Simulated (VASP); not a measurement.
A run of VASP 6.6.1:

Contents of INCAR:

```
PREC     = Accurate       # precision mode
ENCUT    = 500            # plane-wave cutoff, eV
EDIFF    = 1E-6           # SCF threshold, eV
ISMEAR   = 0              # smearing method
SIGMA    = 0.1            # smearing width, eV
LREAL    = F              # projectors in reciprocal space
LASPH    = T              # aspherical terms in the spheres
NELM     = 200            # most SCF steps
ALGO     = Normal         # electronic algorithm
ISIF     = 2              # what is computed and relaxed
LWAVE    = F              # write WAVECAR
LCHARG   = T              # write CHGCAR
GGA      = PE             # functional
LELF     = T              # ELF
LVHAR    = T            
NBANDS   = 35             # bands
GGA_COMPAT= F            
LMAXMIX  = 6              # l up to which the mixer works
```

File KPOINTS:

```
regular mesh
0
Gamma
  8 8 4
```

Contents of POSCAR:

```
NdTl2P3
1.0
    4.5951556450      0.0000000000      0.0000000000
    0.0000000000      4.4132521309      0.0000000000
    0.0000000000      0.0000000000      7.5499871110
Nd Tl P
1 2 3
Direct
    0.5000000000      0.5000000000      0.3346663589
    0.0000000000      0.5000000000      0.9934865218
    0.0000000000      0.0000000000      0.5320169897
    0.5000000000      0.0000000000      0.8168719283
    0.5000000000      0.0000000000      0.1055762138
    0.5000000000      0.5000000000      0.7173819675
```

Potentials or basis: VASP PAW PBE potentials, release 64 (Nd_3, Tl_d, P), 4f in core.

Command:

```console
$ cat potpaw_PBE.64/Nd_3/POTCAR potpaw_PBE.64/Tl_d/POTCAR potpaw_PBE.64/P/POTCAR > POTCAR
$ mpirun -np 1 vasp_std > vasp.out
```

Hardware: 1 thread of Intel(R) Xeon(R) Platinum 8259CL CPU @ 2.50GHz (Skylake/Cascade Lake), on a shared host.

Estimate the wall time of this run.

It took 4.4 min on 1 thread of Intel(R) Xeon(R) Platinum 8259CL CPU @ 2.50GHz (Skylake/Cascade Lake) (shared host), peak memory 0.5 GiB. Counts: scf iterations 14, k points 75.
